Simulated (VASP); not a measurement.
CdTeH2: single point with PBE+D3(BJ)

The system is CdTeH2, a slab with vacuum.

```
CELL_PARAMETERS angstrom
4.67955 0.00000 0.00000
-2.33977 4.05261 0.00000
0.00000 0.00000 18.52995
ATOMIC_POSITIONS crystal
Cd 0.33333 0.66667 0.24447
Te 0.66667 0.33333 0.21587
H 0.95990 0.04010 0.26875
H 0.04010 0.95990 0.26875
```

```yaml
Program: VASP 6.6.1
Task: single point
Functional: PBE
Dispersion: D3(BJ)
Potentials_or_basis: VASP PAW PBE potentials, release 64 (Cd, Te, H)
Cutoff: 400 eV
k_mesh: 6 × 6 × 1
Occupations: gaussian, width 0.05 eV
Spin: no spin polarisation
```

- Largest force: 4.848 eV/Å
- Band gap on the k mesh: 1.83 eV, direct
- Dispersion energy per atom: -0.111 eV

Forces in eV/Å, atoms in the order of the input:
```
Cd   0.086 -0.049 -0.320
Te  -0.009  0.005 -0.249
H   -4.191  2.420  0.284
H    4.115 -2.376  0.286
```

Levels at points of the mesh, in eV from the valence-band top:
```
           k point  band 8  band 9  band 10  band 11  band 12  band 13
(0.00, 0.00, 0.00)   -0.71   -0.01     0.00     1.83     3.93     4.09
(0.50, 0.00, 0.00)   -2.79   -1.34    -0.22     2.53     4.91     6.13
(0.50, 0.50, 0.00)   -2.89   -1.20    -0.28     2.51     4.92     6.12
```

Run time: 55 s on 1 thread of AMD EPYC 9R45 96-Core Processor (Zen 5) (shared host), peak memory 0.35 GiB.

Caveat: spin-orbit coupling is left out, which moves the levels of the heavy elements.
